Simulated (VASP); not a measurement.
## Nb: single point with PBEsol

The system is Nb, a slab with vacuum.

```xyz
7
Lattice="3.2706 0.0000 0.0000 1.6353 2.3127 0.0000 0.0000 0.0000 29.8761" Properties=species:S:1:pos:R:3 pbc="T T T"
Nb    0.0000    0.0000    8.0000
Nb    3.2706    2.3127   10.3127
Nb    0.0000    0.0000   12.6254
Nb    3.2706    2.3127   14.9380
Nb    0.0000    0.0000   17.2507
Nb    3.2706    2.3127   19.5634
Nb    0.0000    0.0000   21.8761
```

| Quantity | Value |
| --- | --- |
| Program | VASP 6.6.1 |
| Task | single point |
| Functional | PBEsol |
| Potentials or basis | VASP PAW PBE potentials, release 64 (Nb_sv) |
| Cutoff | 400 eV |
| k mesh | 9 × 9 × 1 |
| Occupations | methfessel-paxton, width 0.1 eV |
| Spin | no spin polarisation |

| Property | Result |
| --- | --- |
| Largest force | 0.361 eV/Å |
| Band gap on the k mesh | zero (an odd number of electrons rules out a gap without spin polarisation) |

Forces on the atoms (eV/Å):
```
Nb   0.000  0.000  0.361
Nb   0.000  0.000 -0.334
Nb   0.000  0.000 -0.011
Nb   0.000  0.000  0.000
Nb   0.000  0.000  0.011
Nb   0.000  0.000  0.334
Nb   0.000  0.000 -0.361
```

Levels at points of the mesh, in eV from the Fermi level:
```csv
k point,band 42,band 43,band 44,band 45,band 46,band 47,band 48,band 49
"(0.00, 0.00, 0.00)",-0.40,-0.09,0.04,0.14,0.23,0.31,0.51,0.53
```

It took 14 min on 1 thread of Oxide Virtual Turin-like Processor (shared host), peak memory 0.32 GiB.

Caveat: the PAW data sets were made with another functional, which shifts forces and pressure a little.
